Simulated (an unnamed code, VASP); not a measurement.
## Si24PC24: VASP beside the unnamed code

```
CELL_PARAMETERS angstrom
-3.09500 -5.36070 0.00000
4.64250 -2.68035 0.00000
0.00000 0.00000 15.17000
ATOMIC_POSITIONS crystal
Si 0.75290 0.51022 0.12938
Si 0.74552 0.49626 0.62327
Si 0.50188 0.33803 0.29579
Si 0.49722 0.66235 0.78839
Si 0.52090 0.36189 0.95698
Si 0.49886 0.66700 0.46055
Si 0.51563 0.01171 0.13304
Si 0.49653 0.99875 0.62581
Si 0.25275 0.83418 0.29493
Si 0.24751 0.16385 0.79431
Si 0.17979 0.76367 0.93711
Si 0.24951 0.16646 0.45974
Si 0.25415 0.50331 0.12942
Si 0.24665 0.49607 0.62503
Si 0.00165 0.33706 0.29504
Si 0.98814 0.65894 0.78619
Si 0.98465 0.35135 0.95709
Si 0.00025 0.66634 0.46059
Si 0.00100 0.00605 0.13212
Si 0.99781 0.99883 0.62569
Si 0.75289 0.83459 0.29722
Si 0.74600 0.16400 0.79025
Si 0.75516 0.84002 0.95402
Si 0.74962 0.16659 0.46000
C 0.75258 0.53163 0.00343
C 0.74873 0.49924 0.49983
C 0.50456 0.34358 0.17198
C 0.49727 0.66276 0.66509
C 0.50060 0.33350 0.83364
C 0.50161 0.66993 0.33707
C 0.57483 0.05177 0.01201
C 0.49899 0.00043 0.50120
C 0.25707 0.83525 0.16991
C 0.24721 0.16529 0.66869
C 0.24144 0.82046 0.82173
C 0.25137 0.16868 0.33531
C 0.25407 0.49084 0.00279
C 0.24938 0.49865 0.50097
C 0.00238 0.34064 0.17005
C 0.99327 0.66172 0.66366
C 0.99470 0.32944 0.83307
C 0.00287 0.66889 0.33690
C 0.96720 0.03423 0.00827
C 0.99972 0.00018 0.50111
C 0.75702 0.83607 0.17478
C 0.74699 0.16496 0.66652
C 0.74283 0.83220 0.83024
C 0.75168 0.16941 0.33607
P 0.27858 0.06825 0.00588
```

Alike in both runs: functional PBE; k mesh 2 × 3 × 1; occupations fermi-dirac, width 0.02 eV; collinear spin.

The unnamed code relaxed the structure, and its values are those at the end. VASP's run is a single point on that final structure, the one shown.

|  | VASP | unnamed code |
| --- | --- | --- |
| version | VASP 6.6.1 | unnamed code |
| potentials or method | VASP PAW PBE potentials, release 64 (Si, C, P) | scalar-relativistic, plane waves, PAW |
| plane-wave cutoff (eV) | 520 | 420 |
| valence electrons in the cell | 197 | 197 |

|  | VASP | unnamed code | unnamed code less VASP |
| --- | --- | --- | --- |
| rms of the force components (eV/Å) | 0.007 | 0.004 | -0.0026 |
| net moment per atom (μB) | 0.00 | 0.00 | 0.000 |

The functional is the same, so the differences come from potentials, cutoffs and numerics. The unnamed code's warnings: filled band counts differ across k points, seeded moment not kept.

The k mesh is coarse, so the values compare programs but aren't converged.

Time and hardware:

|  | VASP | unnamed code |
| --- | --- | --- |
| wall time | not given | 173 s |
| run on | 4 cores (one MPI rank each) | 4 threads |
| processor | AMD EPYC 7R13 (Zen 3) | Arm Neoverse V2 |
| launch command | `mpirun -np 4 vasp_std > vasp.out` | `dft run input.yaml --threads 4 --pin off --max-ram 10240MiB --backend cpu --events-out ev --progress --plain --runs-dir out` |

Each time is that of a single run on a host shared with other jobs, which can slow it. The unnamed code's time covers its whole relaxation, of 14 steps. The unnamed code was a development build. These times show the scale of the cost.
